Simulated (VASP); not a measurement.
Write the native input for VASP 6.6.1 that does the following.

```
Task                   : single point
Functional             : PBE
Potentials or basis    : VASP PAW PBE potentials, release 64 (Y_sv, O, Sb)
Cutoff                 : 520 eV
k mesh                 : 4 × 3 × 2
Occupations            : fermi-dirac, width 0.1 eV
Spin                   : no spin polarisation
Dipole correction      : no
Further INCAR settings : ALGO = Normal; EDIFF = 1e-06; NBANDS = 39
```

The structure of Y4Sb2O lies in POSCAR:

```
Y4Sb2O
1.0
   -0.0212090000      4.3580740000      0.1238670000
    4.6839590000     -0.0212090000      0.0232920000
    2.2906830000      1.9520290000     -7.9539300000
Y O Sb
4 1 2
Direct
    0.5018502337     -0.0110288962      0.9999675378
    1.0058547199      0.4976604764      0.9961622386
    0.3685201002      0.3067484909      0.3403817063
    0.6486763960      0.6651324351      0.6554969510
    0.5020212669      0.4829148825      1.0173349428
    0.1426637819      0.1299453380      0.7152622693
    0.8609281714      0.8227290253      0.2969692459
```

One way to write it, as run:

INCAR

```
SYSTEM = Y4Sb2O
PREC = Accurate ; ENCUT = 520
EDIFF = 1E-6 ; ISMEAR = -1
SIGMA = 0.1 ; LREAL = .FALSE.
LASPH = .TRUE. ; NELM = 120
ALGO = Normal ; ISIF = 2
LWAVE = .FALSE. ; LCHARG = .FALSE.
GGA = PE ; NBANDS = 39
GGA_COMPAT = .FALSE.
```

KPOINTS

```
regular mesh
0
G
  4 3 2
  0 0 0
```

Potentials or basis: VASP PAW PBE potentials, release 64 (Y_sv, O, Sb).

Command:

```sh
$ cat potpaw_PBE.64/Y_sv/POTCAR potpaw_PBE.64/O/POTCAR potpaw_PBE.64/Sb/POTCAR > POTCAR
$ mpirun -np 1 vasp_std > vasp.out
```

It gave:

| Property | Result |
| --- | --- |
| Pressure | 3.9 GPa |
| Largest force | 1.207 eV/Å |
| Band gap on the k mesh | zero (bands 30 and 31 overlap by 0.91 eV) |

Caveat: the k points lie up to 0.46 Å⁻¹ apart, too coarse for converged energies and pressures of a metal; spin-orbit coupling is left out, which moves the levels of the heavy elements; forces of over 1 eV/Å act on the atoms, so gaps and moduli don't describe the material at rest.

It took 55 s on 1 thread of Intel Xeon 8481C (shared host), peak memory 0.31 GiB.
